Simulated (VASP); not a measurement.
A run of VASP 6.6.1:

File INCAR:

```
  ALGO = Normal
  EDIFF = 1E-6
  ENCUT = 520
  GGA = PE
  ISIF = 2
  ISMEAR = -1
  LASPH = T
  LCHARG = F
  LREAL = Auto
  LUSENCCL = F
  LWAVE = F
  NBANDS = 242
  NELECT = 424.0
  NELM = 80
  PREC = Accurate
  SIGMA = 0.01
```

Contents of KPOINTS:

```
k-points
0
Gamma
  3 4 3
```

POSCAR

```
Zn24O23
1.0
    9.7482000000      0.0000000000      0.0000000000
   -3.2494000000      5.6281258942      0.0000000000
    0.0000000000      0.0000000000     10.4076000000
Zn O
24 23
Direct
    0.1105319841      0.3330572937     -0.0385082239
    0.1096029324      0.3328980016      0.5060766790
    0.1089877037      0.8312998582     -0.0022945634
    0.1070693519      0.8296982709      0.5049699053
    0.4466619580      0.3358805032     -0.0047476716
    0.4471416117      0.3363736791      0.5026911541
    0.4478840161      0.8351940565     -0.0031898919
    0.4476674836      0.8353732857      0.5025076495
    0.7774621238      0.3352913353     -0.0035130685
    0.7745147519      0.3341958944      0.5029150849
    0.7771168700      0.8301441072     -0.0027416896
    0.7766450212      0.8292688595      0.5036062365
    0.2400395533      0.1458574570      0.2614506377
    0.2245228013      0.1645642952      0.7483014535
    0.2435521566      0.7169451072      0.2610162929
    0.2254742447      0.6729228276      0.7487647120
    0.5590731351      0.1739984041      0.2476332105
    0.5556208660      0.1670638325      0.7507059068
    0.5558129841      0.6636777504      0.2511811554
    0.5553113892      0.6664060313      0.7498286264
    0.8472107176      0.1342895272      0.2625039357
    0.8833852928      0.1626856559      0.7480058099
    0.8888991287      0.6666400606      0.2539366445
    0.8878355953      0.6656676873      0.7507640983
    0.1106901236      0.3334043994      0.6966077257
    0.1106599545      0.8317527460      0.1902163104
    0.1107824478      0.8326621749      0.6926062313
    0.4428576315      0.3352883033      0.1871241210
    0.4446291635      0.3332098243      0.6909139052
    0.4473807397      0.8335800820      0.1885895189
    0.4452553724      0.8344737529      0.6908102755
    0.7814195301      0.3380522835      0.1882250792
    0.7769035582      0.3335764237      0.6911396884
    0.7799789063      0.8317607570      0.1888170493
    0.7773522125      0.8320478728      0.6916876671
    0.2199016770      0.1672356588      0.4415353138
    0.2224999155      0.1652870158      0.9435765886
    0.2205677986      0.6633343624      0.4410945580
    0.2235771015      0.6688030821      0.9441786463
    0.5536092811      0.1655585066      0.4368794814
    0.5557338494      0.1669357377      0.9411773065
    0.5559208387      0.6672454625      0.4395875231
    0.5562160339      0.6672058051      0.9400822744
    0.8895818375      0.1677712600      0.4420943008
    0.8873245482      0.1651605193      0.9428559192
    0.8884653467      0.6658868787      0.4416259814
    0.8895573473      0.6670399759      0.9408604504
```

Potentials or basis: VASP PAW PBE potentials, release 64 (Zn, O).

The run is started by

```sh
$ cat potpaw_PBE.64/Zn/POTCAR potpaw_PBE.64/O/POTCAR > POTCAR
$ mpirun -np 1 vasp_std > vasp.out
```

Hardware: 1 × NVIDIA H100 80GB with 1 thread of AMD EPYC 7R13 Processor (Zen 3), on a shared host.

**Question.** Estimate the wall time of this run.

**Answer.** It took 14 min on 1 × NVIDIA H100 80GB with 1 thread of AMD EPYC 7R13 Processor (Zen 3) (shared host), peak memory 2.6 GiB. Counts: scf iterations 22, k points 19.
